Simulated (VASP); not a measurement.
# CsI (Pm-3m) in VASP: notebook

CsI is run at these levels: SCAN, b88 exchange, pbe correlation; tasks: single point.

Everything below comes from runs of VASP 6.6.1. Logs are shortened: lines on timing, memory, paths and dates and some standing lists are left out, and cuts for length are marked.

**1. The cell of the first run**

The structure is cubic, space group Pm-3m (No. 221). Conventional cell: a = 4.567 Å, b = 4.567 Å, c = 4.567 Å, α = 90.00°, β = 90.00°, γ = 90.00°. Cs (site symmetry m-3m) has 8 I at 3.95 Å and 6 Cs at 4.57 Å within 5.2 Å. Within 5.2 Å of I (site symmetry m-3m) lie 8 Cs at 3.95 Å and 6 I at 4.57 Å.

**2. Single point, SCAN**

Contents of INCAR:

```
METAGGA  = SCAN           # meta-GGA
ISMEAR   = 0              # smearing method
SIGMA    = 0.03           # smearing width, eV
LWAVE    = F              # write WAVECAR
LCHARG   = F              # write CHGCAR
ISIF     = 2              # what is computed and relaxed
PREC     = Accurate       # precision mode
LASPH    = T              # aspherical terms in the spheres
LREAL    = F              # projectors in reciprocal space
ALGO     = Normal         # electronic algorithm
EDIFF    = 1E-6           # SCF threshold, eV
NELM     = 120            # most SCF steps
GGA_COMPAT= F            
ENCUT    = 290            # plane-wave cutoff, eV
EFERMI   = MIDGAP       
LMIXTAU  = T            
NBANDS   = 18             # bands
```

Contents of KPOINTS:

```
Automatic mesh
0
Gamma
  5 5 5
  0 0 0
```

Contents of POSCAR:

```
CsI
1.0
    4.5667000000      0.0000000000      0.0000000000
    0.0000000000      4.5667000000      0.0000000000
    0.0000000000      0.0000000000      4.5667000000
Cs I
1 1
Direct
    0.0000000000      0.0000000000      0.0000000000
    0.5000000000      0.5000000000      0.5000000000
```

Potentials or basis: VASP PAW PBE potentials, release 64 (Cs_sv, I).

Command:

```bash
> cat potpaw_PBE.64/Cs_sv/POTCAR potpaw_PBE.64/I/POTCAR > POTCAR
> mpirun -np 1 vasp_std > vasp.out
```

OUTCAR:

```text
METAGGA = SCAN
   ISMEAR = 0
   ISIF = 2
   PREC = Accurate
   LASPH = T
   LREAL = F
   EDIFF = 1E-6
   NELM = 120
   ENCUT = 290
   EFERMI = MIDGAP

 Found     10 irreducible k-points:

 Following reciprocal coordinates:
            Coordinates               Weight
  0.000000  0.000000  0.000000      1.000000
  0.200000  0.000000  0.000000      6.000000
  0.400000  0.000000  0.000000      6.000000
  0.200000  0.200000  0.000000     12.000000
  0.400000  0.200000  0.000000     24.000000
  0.400000  0.400000  0.000000     12.000000
   k-points           NKPTS =     10   k-points in BZ     NKDIM =     10   number of bands    NBANDS=     18
   number of dos      NEDOS =    301   number of ions     NIONS =      2
   total plane-waves  NPLWV =  21952
   dimension x,y,z NGX =    28 NGY =   28 NGZ =   28
   dimension x,y,z NGXF=    56 NGYF=   56 NGZF=   56
   ions per type =               1   1
   NGX,Y,Z   is equivalent  to a cutoff of  10.19, 10.19, 10.19 a.u.
   NGXF,Y,Z  is equivalent  to a cutoff of  20.39, 20.39, 20.39 a.u.
 SYSTEM =  unknown system
   PREC   = accura    normal or accurate (medium, high low for compatibility)
   ISTART =      0    job   : 0-new  1-cont  2-samecut
   ICHARG =      2    charge: 1-file 2-atom 10-const
   ISPIN  =      1    spin polarized calculation?
   LNONCOLLINEAR =      F non collinear calculations
   LSORBIT =      F    spin-orbit coupling
   LASPH  =      T    aspherical Exc in radial PAW
   ENCUT  =  290.0 eV  21.31 Ry    4.62 a.u.   6.34  6.34  6.34*2*pi/ulx,y,z
   NELM   =    120;   NELMIN=  2; NELMDL= -5     # of ELM steps
   EDIFF  = 0.1E-05   stopping-criterion for ELM
   LREAL  =      F    real-space projection
[... 7 lines left out ...]
   TEBEG  =    0.0;   TEEND  =   0.0 temperature during run

   SCALEE = 1.0000    scale energy and forces
   PSTRESS=    0.0 pullay stress
   NELECT =      16.0000    total number of electrons
   NUPDOWN=      -1.0000    fix difference up-down
   EMIN   =  10.00;   EMAX   =-10.00  energy-range for DOS
   EFERMI =   0.00;   METHOD = MIDGAP
   ISMEAR =     0;   SIGMA  =   0.03  broadening in eV -4-tet -1-fermi 0-gaus
   EFERMI_NEDOS =   21; number of points for ismear=-14 and -15
   IALGO  =     38    algorithm
   IMIX   =      4    mixing-type and parameters
     AMIX     =   0.40;   BMIX     =  1.00
     AMIX_MAG =   1.60;   BMIX_MAG =  1.00
  volume/ion in A,a.u.               =      47.62       321.35
  Fermi-wavevector in a.u.,A,eV,Ry     =   0.903328  1.707043 11.102385  0.816002
  Thomas-Fermi vector in A             =   2.026641
   LORBIT       =      0    0 simple, 1 ext, 2 COOP (PROOUT), +10 PAW based schemes
   METAGGA = SCAN    functional components
   LHFCALC =     F    Hartree Fock is set to
   AEXX    =    0.0000 exact exchange contribution
   IVDW    =     0    specifies the selected vdW correction
   LEPSILON=     F    determine dielectric tensor
   LRPA    =     F    only Hartree local field effects (RPA)

   CSHIFT  =0.1000    complex shift for real part using Kramers Kronig

   OMEGAMAX=  -1.0    maximum frequency
 non-spin polarized calculation
 Gauss-broadening in eV      SIGMA  =   0.03
  energy-cutoff  :      290.00
  volume of cell :       95.24
 maximum number of plane-waves:      1080
 NGX is ok and might be reduce to    28
   NGX = 13   NGY = 13   NGZ = 13

 number of electron      16.0000013 magnetization

 Free energy of the ion-electron system (eV)
  ---------------------------------------------------
  ext. energy  EPLUGINS =         0.00000000
  ---------------------------------------------------
  free energy    TOTEN  =       -77.95875750 eV

  energy without entropy =      -77.95875750  energy(sigma->0) =      -77.95875750

 E-fermi :   2.7545     XC(G=0):  -8.1642

 val. band max:        0.4582992892   @ k =   0.4000   0.4000   0.0000
 cond. band min:       5.0507961079   @ k =   0.0000   0.0000   0.0000
 fundamental gap:      4.5924968187
 Fermi energy:         2.7545476986

 k-point     1 :       0.0000    0.0000    0.0000
  band No.  band energies     occupation
      1     -20.5267      2.00000
      2     -10.5235      2.00000
      3      -6.7915      2.00000
      4      -6.7915      2.00000
      5      -6.7915      2.00000
      6       0.4138      2.00000
      7       0.4138      2.00000
      8       0.4138      2.00000
      9       5.0508      0.00000
     10       5.1034      0.00000
     11       5.1034      0.00000
     12       8.9409      0.00000
     13       8.9409      0.00000
     14       8.9409      0.00000
     15      11.3313      0.00000
     16      11.3313      0.00000
     17      13.4584      0.00000
     18      13.4584      0.00000

 k-point     2 :       0.2000    0.0000    0.0000
  band No.  band energies     occupation
      1     -20.5178      2.00000
      2     -10.5270      2.00000
      3      -6.8424      2.00000
      4      -6.7696      2.00000
      5      -6.7696      2.00000
      6      -0.1963      2.00000
      7       0.3637      2.00000
      8       0.3637      2.00000
      9       5.3481      0.00000
     10       5.7591      0.00000
     11       6.0481      0.00000
     12       8.8345      0.00000
     13       8.8345      0.00000
     14       9.1272      0.00000
     15       9.7911      0.00000
     16      11.8812      0.00000
     17      12.1068      0.00000
     18      12.1068      0.00000

 k-point     3 :       0.4000    0.0000    0.0000
  band No.  band energies     occupation
      1     -20.5034      2.00000
      2     -10.5360      2.00000
      3      -6.9080      2.00000
      4      -6.7333      2.00000
      5      -6.7333      2.00000
      6      -0.9434      2.00000
      7       0.2793      2.00000
      8       0.2793      2.00000
      9       5.9634      0.00000
     10       7.2364      0.00000
     11       7.5584      0.00000
     12       8.1672      0.00000
     13       8.9697      0.00000
     14       8.9697      0.00000
     15       9.5304      0.00000
     16      10.4888      0.00000
     17      10.4888      0.00000
     18      11.4476      0.00000

 k-point     4 :       0.2000    0.2000    0.0000
  band No.  band energies     occupation
      1     -20.5093      2.00000
      2     -10.5080      2.00000
      3      -6.9223      2.00000
      4      -6.7870      2.00000
      5      -6.7505      2.00000
      6      -0.2938      2.00000
      7       0.0654      2.00000
      8       0.3581      2.00000
      9       5.7817      0.00000
     10       6.2149      0.00000
     11       6.4309      0.00000
     12       8.1407      0.00000
     13       8.6807      0.00000
     14       9.5264      0.00000
     15      10.2942      0.00000
     16      10.9631      0.00000
     17      11.1669      0.00000
     18      11.3787      0.00000

 k-point     5 :       0.4000    0.2000    0.0000
  band No.  band energies     occupation
      1     -20.4954      2.00000
      2     -10.4793      2.00000
      3      -6.9927      2.00000
      4      -6.8638      2.00000
      5      -6.7192      2.00000
      6      -0.7446      2.00000
      7       0.0075      2.00000
      8       0.3453      2.00000
      9       6.0723      0.00000
     10       6.7234      0.00000
     11       7.6738      0.00000
     12       7.9811      0.00000
     13       8.6265      0.00000
     14       8.8193      0.00000
     15       9.5648      0.00000
     16      10.5594      0.00000
     17      11.9596      0.00000
     18      12.2642      0.00000

 k-point     6 :       0.4000    0.4000    0.0000
  band No.  band energies     occupation
      1     -20.4823      2.00000
      2     -10.3820      2.00000
      3      -7.1248      2.00000
      4      -7.0714      2.00000
      5      -6.6960      2.00000
      6      -0.4493      2.00000
      7      -0.3217      2.00000
      8       0.4583      2.00000
      9       5.4843      0.00000
     10       6.2075      0.00000
     11       7.3058      0.00000
     12       7.5591      0.00000
     13       9.2984      0.00000
     14       9.5689      0.00000
     15      11.1148      0.00000
     16      11.7178      0.00000
     17      12.0056      0.00000
     18      12.7002      0.00000

 [... further k-points ...]
[... 5 lines left out ...]
  --------------------------------------------------------------------------------------
  -------------------------------------------------------------------------------------
  Total        0.1372868      0.1372868      0.1372868      0.0000000      0.0000000      0.0000000
  in kB        2.3095748      2.3095748      2.3095748      0.0000000      0.0000000      0.0000000
  external PRESSURE =       2.3095748 kB  Pullay stress =       0.0000000 kB

 VOLUME and BASIS-vectors are now :
 -----------------------------------------------------------------------------
  energy-cutoff  :      290.00
  volume of cell :       95.24
      direct lattice vectors                 reciprocal lattice vectors
     4.566700000  0.000000000  0.000000000     0.218976504  0.000000000  0.000000000
     0.000000000  4.566700000  0.000000000     0.000000000  0.218976504  0.000000000
     0.000000000  0.000000000  4.566700000     0.000000000  0.000000000  0.218976504

 POSITION                                       TOTAL-FORCE (eV/Angst)
 -----------------------------------------------------------------------------------
      0.00000      0.00000      0.00000         0.000000      0.000000      0.000000
      2.28335      2.28335      2.28335         0.000000      0.000000      0.000000
 -----------------------------------------------------------------------------------
    total drift:                                0.000000      0.000000      0.000000

  FREE ENERGIE OF THE ION-ELECTRON SYSTEM (eV)
  ---------------------------------------------------
  free  energy   TOTEN  =       -77.9587574999 eV

  energy  without entropy=      -77.9587574999  energy(sigma->0) =      -77.95875750
```

Run time: 33 s. Hardware: 1 thread of Intel Xeon 6975P-C (Granite Rapids), shared host; peak memory 0.16 GiB.

Results:

| Item | Value |
| --- | --- |
| Free energy | -77.9588 eV |
| Pressure | 0.2 GPa |
| Band gap on the k mesh | 4.59 eV (least direct gap 4.64 eV) |

Caveat: the PAW data sets were made with another functional, which shifts forces and pressure a little; spin-orbit coupling is left out, which moves the levels of the heavy elements; an odd mesh through Γ misses points on the zone boundary, where band edges can lie.

**3. Single point, SCAN**

Edit INCAR of step 2 so:

```diff
@@ -13,5 +13,5 @@
 GGA_COMPAT= F            
-ENCUT    = 290            # plane-wave cutoff, eV
+ENCUT    = 580            # plane-wave cutoff, eV
 EFERMI   = MIDGAP       
 LMIXTAU  = T            
-NBANDS   = 18             # bands
+NBANDS   = 28             # bands
```

Contents of KPOINTS:

```
Automatic mesh
0
Gamma
  10 10 10
  0 0 0
```

POSCAR is that of step 2.

Potentials or basis: VASP PAW PBE potentials, release 64 (Cs_sv, I).

Command:

```bash
> cat potpaw_PBE.64/Cs_sv/POTCAR potpaw_PBE.64/I/POTCAR > POTCAR
> mpirun -np 1 vasp_std > vasp.out
```

It took 3.7 min on 1 thread of Intel Xeon 6975P-C (Granite Rapids), shared host; peak memory 0.31 GiB.

The run converged. Its results:

* Free energy: -77.9652 eV
* Pressure: 0.3 GPa
* Band gap on the k mesh: 4.55 eV (least direct gap 4.64 eV)

Levels at points of the mesh, in eV from the valence-band top:
| k point | band 6 | band 7 | band 8 | band 9 | band 10 | band 11 |
| --- | --- | --- | --- | --- | --- | --- |
| (0.00, 0.00, 0.00) | -0.09 | -0.09 | -0.09 | 4.55 | 4.60 | 4.60 |
| (0.50, 0.00, 0.00) | -1.56 | -0.24 | -0.24 | 5.64 | 7.11 | 7.31 |
| (0.50, 0.50, 0.00) | -0.88 | -0.88 | 0.00 | 4.74 | 5.51 | 6.69 |
| (0.50, 0.50, 0.50) | -1.32 | -1.32 | -1.32 | 7.72 | 7.72 | 7.72 |

Caveat: the PAW data sets were made with another functional, which shifts forces and pressure a little; spin-orbit coupling is left out, which moves the levels of the heavy elements.

**4. Single point, b88 exchange, pbe correlation**

Contents of INCAR:

```
PREC = Accurate
ENCUT = 500
EDIFF = 1E-6
ISMEAR = -1
SIGMA = 0.05
LREAL = F
LASPH = T
NELM = 120
ALGO = Normal
ISIF = 2
LWAVE = F
LCHARG = F
GGA = LIBXC
LIBXC1 = GGA_X_B88
LIBXC2 = GGA_C_PBE
NBANDS = 15
GGA_COMPAT = F
```

Contents of KPOINTS:

```
Automatic mesh
0
Gamma
  6 6 6
```

POSCAR is that of step 3.

Command:

```bash
> cat potpaw_PBE.64/Cs_sv/POTCAR potpaw_PBE.64/I/POTCAR > POTCAR
> mpirun -np 1 vasp_std > vasp.out
```

Run time: 39 s. Hardware: 1 thread of Intel Xeon Platinum 8259CL at 2.50GHz (Skylake/Cascade Lake), shared host; peak memory 0.21 GiB.

Results (log left out):

- Free energy: -5.2120 eV
- Pressure: 0.9 GPa
- Band gap on the k mesh: 3.95 eV (least direct gap 4.04 eV)

Levels at points of the mesh, in eV from the valence-band top:
```tsv
k point	band 6	band 7	band 8	band 9	band 10	band 11
(0.00, 0.00, 0.00)	-0.09	-0.09	-0.09	3.95	4.26	4.26
(0.50, 0.00, 0.00)	-1.54	-0.24	-0.24	5.30	6.54	6.81
(0.50, 0.50, 0.00)	-0.86	-0.86	0.00	4.33	4.96	6.13
(0.50, 0.50, 0.50)	-1.30	-1.30	-1.30	7.24	7.24	7.24
```

Caveat: the PAW data sets were made with another functional, which shifts forces and pressure a little; spin-orbit coupling is left out, which moves the levels of the heavy elements.

**5. Summary**

```csv
level,k mesh,cutoff (eV),smearing,tolerance level,purpose,dipole correction,gap on the mesh (eV),pressure (GPa)
SCAN,5 × 5 × 5,290,gaussian 0.03 eV,tight,levels,-,4.59,0.2
SCAN,10 × 10 × 10,580,gaussian 0.03 eV,tight,levels,-,4.55,0.3
"b88 exchange, pbe correlation",6 × 6 × 6,500,fermi-dirac 0.05 eV,-,-,no,3.95,0.9
```

Alike in all rows: task single point; potentials or basis VASP PAW PBE potentials, release 64 (Cs_sv, I); no spin polarisation; cell as given.

On the cell as given the gap runs from 3.95 eV (b88 exchange, pbe correlation) to 4.59 eV (SCAN); the meshes differ, which moves gaps too. The pressure there spans 0.2 GPa (SCAN) to 0.9 GPa (b88 exchange, pbe correlation); a positive pressure means that this level wants a larger cell, a negative one a smaller.

Caveats: the PAW data sets were made with another functional, which shifts forces and pressure a little; spin-orbit coupling is left out, which moves the levels of the heavy elements; an odd mesh through Γ misses points on the zone boundary, where band edges can lie (at least some runs).

Absolute energies hang on the potentials; compare differences alone.
